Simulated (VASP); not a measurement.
# AlGaN2 in VASP: further runs

The runs below take AlGaN2 through single point, with LDA.

All numbers are computed with VASP 6.6.1; they aren't measurements. Logs are shortened: lines on timing, memory, paths and dates and some standing lists are left out, and cuts for length are marked.

## (1) The cell of the first run

The typed cell holds 4 atoms: a = 3.119 Å, b = 3.119 Å, c = 5.052 Å, α = 90.00°, β = 90.00°, γ = 120.00°.

## (2) Single point, LDA (atoms moved at random)

Contents of INCAR:

```
SYSTEM = AlGaN2
PREC = Accurate
ENCUT = 600
EDIFF = 1E-6
ISMEAR = 0
SIGMA = 0.05
LREAL = .False.
LASPH = .True.
NELM = 120
ALGO = Normal
ISIF = 2
LWAVE = .False.
LCHARG = .False.
GGA = CA
NBANDS = 21
GGA_COMPAT = .False.
```

Contents of KPOINTS:

```
regular mesh
0
Gamma
  12 12 4
  0 0 0
```

Contents of POSCAR:

```
AlGaN2
1.0
    3.1194020531      0.0000000000      0.0000000000
   -1.5597010265      2.7014814226      0.0000000000
    0.0000000000      0.0000000000      5.0520926778
Al Ga N
1 1 2
Direct
    0.0043556015     -0.0009886822      0.9991120941
    0.6635962856      0.3311593449      0.4958069098
    0.6701796566      0.3347841224      0.1092572369
   -0.0047982104      0.0017118816      0.6322237692
```

Potentials or basis: VASP PAW LDA potentials, release 64 (Al, Ga_d, N).

The run is started by

```bash
$ cat potpaw_LDA.64/Al/POTCAR potpaw_LDA.64/Ga_d/POTCAR potpaw_LDA.64/N/POTCAR > POTCAR
$ mpirun -np 1 vasp_std > vasp.out
```

OUTCAR:

```text
SYSTEM = AlGaN2
   PREC = Accurate
   ENCUT = 600
   EDIFF = 1E-6
   ISMEAR = 0
   LREAL = .False.
   LASPH = .True.
   NELM = 120
   ISIF = 2
   GGA = CA

 ion  position               nearest neighbor table
   1  0.004  0.999  0.999-   4 1.85   3 1.88   3 1.88   3 1.89   2 3.08   2 3.09   2 3.10   2 3.10
                             2 3.12   2 3.13
   2  0.664  0.331  0.496-   4 1.91   4 1.93   4 1.94   3 1.95   1 3.08   1 3.09   1 3.10   1 3.10
                             1 3.12   1 3.13
   3  0.670  0.335  0.109-   1 1.88   1 1.88   1 1.89   2 1.95
   4  0.995  0.002  0.632-   1 1.85   2 1.91   2 1.93   2 1.94

  LATTYP: Found a hexagonal cell.
 ALAT       =     3.1194020531
 C/A-ratio  =     1.6195708638

  Lattice vectors:

 A1 = (   3.1194020531,   0.0000000000,   0.0000000000)
 A2 = (  -1.5597010265,   2.7014814226,   0.0000000000)
 A3 = (   0.0000000000,   0.0000000000,   5.0520926778)

Analysis of symmetry for initial positions (statically):
=====================================================================
 Subroutine PRICEL returns:
 Original cell was already a primitive cell.

 Routine SETGRP: Setting up the symmetry group for a
 hexagonal supercell.

 Subroutine GETGRP returns: Found  1 space group operations
 (whereof  1 operations were pure point group operations)
 out of a pool of 24 trial point group operations.

The static configuration has the point symmetry C_1 .

Analysis of symmetry for dynamics (positions and initial velocities):
=====================================================================
 Subroutine PRICEL returns:
 Original cell was already a primitive cell.

 Routine SETGRP: Setting up the symmetry group for a
 hexagonal supercell.

 Subroutine GETGRP returns: Found  1 space group operations
 (whereof  1 operations were pure point group operations)
 out of a pool of 24 trial point group operations.

The dynamic configuration has the point symmetry C_1 .

 Subroutine INISYM returns: Found  1 space group operations
 (whereof  1 operations are pure point group operations),
 and found     1 'primitive' translations

----------------------------------------------------------------------------------------

                                     Primitive cell

  volume of cell :      42.5740

  direct lattice vectors                    reciprocal lattice vectors
     3.119402053  0.000000000  0.000000000     0.320574258  0.185083634  0.000000000
    -1.559701026  2.701481423  0.000000000     0.000000000  0.370167269  0.000000000
     0.000000000  0.000000000  5.052092678     0.000000000  0.000000000  0.197937778

  length of vectors
     3.119402053  3.119402053  5.052092678     0.370167269  0.370167269  0.197937778

  position of ions in fractional coordinates (direct lattice)
     0.004355602  0.999011318  0.999112094
     0.663596286  0.331159345  0.495806910
     0.670179657  0.334784122  0.109257237
     0.995201790  0.001711882  0.632223769

  ion indices of the primitive-cell ions
   primitive index   ion index
                 1           1
                 2           2
                 3           3
                 4           4

----------------------------------------------------------------------------------------

 KPOINTS: regular mesh

Automatic generation of k-mesh.
 Grid dimensions read from file:
 generate k-points for:   12   12    4

 Generating k-lattice:

  Cartesian coordinates                     Fractional coordinates (reciprocal lattice)
     0.026714522  0.015423636  0.000000000     0.083333333  0.000000000  0.000000000
     0.000000000  0.030847272  0.000000000     0.000000000  0.083333333  0.000000000
     0.000000000  0.000000000  0.049484445     0.000000000  0.000000000  0.250000000

  Length of vectors
     0.030847272  0.030847272  0.049484445

  Shift w.r.t. Gamma in fractional coordinates (k-lattice)
     0.000000000  0.000000000  0.000000000

 Subroutine IBZKPT returns following result:
 ===========================================

 Found    292 irreducible k-points:

 Following reciprocal coordinates:
            Coordinates               Weight
  0.000000  0.000000  0.000000      1.000000
  0.083333  0.000000  0.000000      2.000000
  0.000000  0.083333  0.000000      2.000000
 -0.083333  0.083333  0.000000      2.000000
  0.166667  0.000000  0.000000      2.000000
  0.000000  0.166667  0.000000      2.000000
[... 16 lines left out ...]
  0.166667  0.083333  0.000000      2.000000
 -0.083333  0.250000  0.000000      2.000000
 [... further k-points ...]
   k-points           NKPTS =    292   k-points in BZ     NKDIM =    292   number of bands    NBANDS=     21
   number of dos      NEDOS =    301   number of ions     NIONS =      4
   total plane-waves  NPLWV =  31360
   dimension x,y,z NGX =    28 NGY =   28 NGZ =   40
   dimension x,y,z NGXF=    56 NGYF=   56 NGZF=   80
   ions per type =               1   1   2
   NGX,Y,Z   is equivalent  to a cutoff of  14.92, 14.92, 13.16 a.u.
   NGXF,Y,Z  is equivalent  to a cutoff of  29.84, 29.84, 26.33 a.u.
 SYSTEM =  AlGaN2
   PREC   = accura    normal or accurate (medium, high low for compatibility)
   ISTART =      0    job   : 0-new  1-cont  2-samecut
   ICHARG =      2    charge: 1-file 2-atom 10-const
   ISPIN  =      1    spin polarized calculation?
   LNONCOLLINEAR =      F non collinear calculations
   LSORBIT =      F    spin-orbit coupling
   LASPH  =      T    aspherical Exc in radial PAW
   ENCUT  =  600.0 eV  44.10 Ry    6.64 a.u.   6.23  6.23 10.09*2*pi/ulx,y,z
   NELM   =    120;   NELMIN=  2; NELMDL= -5     # of ELM steps
   EDIFF  = 0.1E-05   stopping-criterion for ELM
   LREAL  =      F    real-space projection
   EDIFFG = 0.1E-04   stopping-criterion for IOM
   NSW    =      0    number of steps for IOM
   IBRION =     -1    ionic relax: 0-MD 1-quasi-New 2-CG
   NFREE  =      0    steps in history (QN), initial steepest desc. (CG)
   ISIF   =      2    stress and relaxation
   ISYM   =      2    0-nonsym 1-usesym 2-fastsym
   POTIM  = 0.5000    time-step for ionic-motion
   TEBEG  =    0.0;   TEEND  =   0.0 temperature during run
   PSTRESS=    0.0 pullay stress
   NELECT =      26.0000    total number of electrons
   NUPDOWN=      -1.0000    fix difference up-down
   EMIN   =  10.00;   EMAX   =-10.00  energy-range for DOS
   EFERMI =   0.00;   METHOD = LEGACY
   ISMEAR =     0;   SIGMA  =   0.05  broadening in eV -4-tet -1-fermi 0-gaus
   EFERMI_NEDOS =   21; number of points for ismear=-14 and -15
   IALGO  =     38    algorithm
   IMIX   =      4    mixing-type and parameters
     AMIX     =   0.40;   BMIX     =  1.00
     AMIX_MAG =   1.60;   BMIX_MAG =  1.00
  volume/ion in A,a.u.               =      10.64        71.83
  Fermi-wavevector in a.u.,A,eV,Ry     =   1.388943  2.624722 26.247848  1.929162
  Thomas-Fermi vector in A             =   2.513021
   LORBIT       =      0    0 simple, 1 ext, 2 COOP (PROOUT), +10 PAW based schemes
   GGA     = CA    functional components
   LHFCALC =     F    Hartree Fock is set to
   AEXX    =    0.0000 exact exchange contribution
   IVDW    =     0    specifies the selected vdW correction
   LEPSILON=     F    determine dielectric tensor
   LRPA    =     F    only Hartree local field effects (RPA)
 non-spin polarized calculation
 Gauss-broadening in eV      SIGMA  =   0.05
  energy-cutoff  :      600.00
  volume of cell :       42.57
 maximum number of plane-waves:      1448
 NGX is ok and might be reduce to    28
   NGX = 13   NGY = 13   NGZ = 21

 number of electron      25.9999997 magnetization

 Free energy of the ion-electron system (eV)
  ---------------------------------------------------
  ext. energy  EPLUGINS =         0.00000000
  ---------------------------------------------------
  free energy    TOTEN  =       -30.32760770 eV

  energy without entropy =      -30.32760770  energy(sigma->0) =      -30.32760770

 E-fermi :   6.0163     XC(G=0): -11.8359

 val. band max:        5.8231548141   @ k =   0.0000   0.0000   0.0000
 cond. band min:       8.8564025576   @ k =   0.0000   0.0000   0.0000
 fundamental gap:      3.0332477435
 Fermi energy:         6.0163051575

 k-point     1 :       0.0000    0.0000    0.0000
  band No.  band energies     occupation
      1      -9.9193      2.00000
      2      -8.5914      2.00000
      3      -7.4974      2.00000
      4      -7.4906      2.00000
      5      -7.2151      2.00000
      6      -7.2131      2.00000
[... 13 lines left out ...]
     20      17.9862      0.00000
     21      18.1103      0.00000

 k-point     2 :       0.0833    0.0000    0.0000
  band No.  band energies     occupation
      1      -9.8379      2.00000
      2      -8.5689      2.00000
      3      -7.4846      2.00000
      4      -7.4773      2.00000
      5      -7.2269      2.00000
      6      -7.2138      2.00000
[... 13 lines left out ...]
     20      18.0435      0.00000
     21      18.1957      0.00000

 k-point     3 :       0.0000    0.0833    0.0000
  band No.  band energies     occupation
      1      -9.8380      2.00000
      2      -8.5690      2.00000
      3      -7.4840      2.00000
      4      -7.4777      2.00000
      5      -7.2262      2.00000
      6      -7.2145      2.00000
[... 13 lines left out ...]
     20      18.0510      0.00000
     21      18.1717      0.00000
[... 457 lines left out ...]
 k-point    23 :       0.1667    0.0833    0.0000
  band No.  band energies     occupation
      1      -9.4144      2.00000
      2      -8.4574      2.00000
      3      -7.4321      2.00000
      4      -7.3669      2.00000
      5      -7.2606      2.00000
      6      -7.2052      2.00000
[... 13 lines left out ...]
     20      17.5166      0.00000
     21      18.8313      0.00000

 k-point    24 :      -0.0833    0.2500    0.0000
  band No.  band energies     occupation
      1      -9.4132      2.00000
      2      -8.4580      2.00000
      3      -7.4247      2.00000
      4      -7.3702      2.00000
      5      -7.2609      2.00000
      6      -7.2073      2.00000
[... 13 lines left out ...]
     20      17.5670      0.00000
     21      18.8219      0.00000

 [... further k-points ...]
[... 5 lines left out ...]
  --------------------------------------------------------------------------------------
  -------------------------------------------------------------------------------------
  Total        0.1149025      0.0556556      0.5106617     -0.0814156     -0.1036716      0.1091867
  in kB        4.3240971      2.0944721     19.2176026     -3.0638921     -3.9014454      4.1089943
  external PRESSURE =       8.5453906 kB  Pullay stress =       0.0000000 kB

 VOLUME and BASIS-vectors are now :
 -----------------------------------------------------------------------------
  energy-cutoff  :      600.00
  volume of cell :       42.57
      direct lattice vectors                 reciprocal lattice vectors
     3.119402053  0.000000000  0.000000000     0.320574258  0.185083634  0.000000000
    -1.559701026  2.701481423  0.000000000     0.000000000  0.370167269  0.000000000
     0.000000000  0.000000000  5.052092678     0.000000000  0.000000000  0.197937778

 POSITION                                       TOTAL-FORCE (eV/Angst)
 -----------------------------------------------------------------------------------
     -1.54457      2.69881      5.04761        -0.137354      0.099656      0.127081
      1.55351      0.89462      2.50486        -0.114792      0.140823      0.175619
      1.56840      0.90441      0.55198         0.053753     -0.104208      0.438476
      3.10176      0.00462      3.19405         0.198393     -0.136272     -0.741176
 -----------------------------------------------------------------------------------
    total drift:                               -0.000050     -0.000072      0.000554

  FREE ENERGIE OF THE ION-ELECTRON SYSTEM (eV)
  ---------------------------------------------------
  free  energy   TOTEN  =       -30.3276077018 eV

  energy  without entropy=      -30.3276077018  energy(sigma->0) =      -30.32760770
```

Wall time 5.8 min (1 thread of Oxide Virtual Turin-like, shared host); peak memory 0.37 GiB.

Results:

| Quantity | Value |
| --- | --- |
| Free energy | -30.3276 eV |
| Pressure | 0.9 GPa |
| Largest force | 0.779 eV/Å |
| Band gap on the k mesh | 3.03 eV |

Forces in eV/Å, atoms in the order of the input:
```
Al  -0.137  0.100  0.127
Ga  -0.115  0.141  0.176
N    0.054 -0.104  0.438
N    0.198 -0.136 -0.741
```

Stress tensor (GPa, compression positive):
```
 0.43 -0.31  0.41
-0.31  0.21 -0.39
 0.41 -0.39  1.92
```

Caveat: the cell differs from its parent crystal (atoms moved at random). A k mesh can miss the band edges.

## (3) Single point, LDA

Contents of INCAR:

```
ALGO = Normal
EDIFF = 1E-6
ENCUT = 600
GGA = CA
GGA_COMPAT = False
ISIF = 2
ISMEAR = 0
LASPH = True
LCHARG = True
LELF = True
LREAL = False
LVHAR = True
LWAVE = False
NBANDS = 21
NELM = 120
PREC = Accurate
SIGMA = 0.05
```

Contents of KPOINTS:

```
k-points
0
Gamma
  12 12 4
```

Contents of POSCAR:

```
AlGaN2
1.0
    3.1191305032      0.0000298160     -0.0000072730
   -1.5595394301      2.7012313009      0.0000221716
   -0.0000117791      0.0000346628      5.0525216189
Al Ga N
1 1 2
Direct
   -0.0000018966      0.0000055168      0.9995079961
    0.6666583193      0.3333560851      0.4971630481
    0.6666685907      0.3333169224      0.1128799677
    0.0000083200     -0.0000118577      0.6268489982
```

Potentials or basis: VASP PAW LDA potentials, release 64 (Al, Ga_d, N).

The run is started by

```bash
$ cat potpaw_LDA.64/Al/POTCAR potpaw_LDA.64/Ga_d/POTCAR potpaw_LDA.64/N/POTCAR > POTCAR
$ mpirun -np 1 vasp_std > vasp.out
```

Run time: 5.6 min. Hardware: 1 thread of Oxide Virtual Turin-like, shared host; peak memory 0.38 GiB.

The run converged. Its results:

| Property | Result |
| --- | --- |
| Free energy | -30.3450 eV |
| Pressure | 0.9 GPa |
| Largest force | 0.026 eV/Å |
| Band gap on the k mesh | 3.10 eV |

Forces on the atoms (eV/Å):
```
Al   0.001 -0.001 -0.004
Ga   0.001 -0.001  0.002
N   -0.001  0.001 -0.025
N   -0.001  0.001  0.026
```

Levels at points of the mesh, in eV from the valence-band top:
```csv
k point,band 11,band 12,band 13,band 14,band 15,band 16
"(0.00, 0.00, 0.00)",-0.11,0.00,0.00,3.10,5.64,9.76
"(0.50, 0.00, 0.00)",-2.54,-2.18,-0.90,5.15,5.85,6.89
"(0.00, 0.50, 0.00)",-2.54,-2.18,-0.90,5.15,5.85,6.89
"(0.50, 0.50, 0.00)",-2.54,-2.18,-0.90,5.15,5.85,6.89
"(0.00, 0.00, 0.50)",-0.94,-0.22,-0.22,5.06,5.81,9.02
"(0.50, 0.00, 0.50)",-1.92,-1.68,-1.47,4.51,5.07,7.82
"(0.00, 0.50, 0.50)",-1.92,-1.68,-1.47,4.51,5.07,7.82
"(0.50, 0.50, 0.50)",-1.92,-1.68,-1.47,4.51,5.07,7.82
```
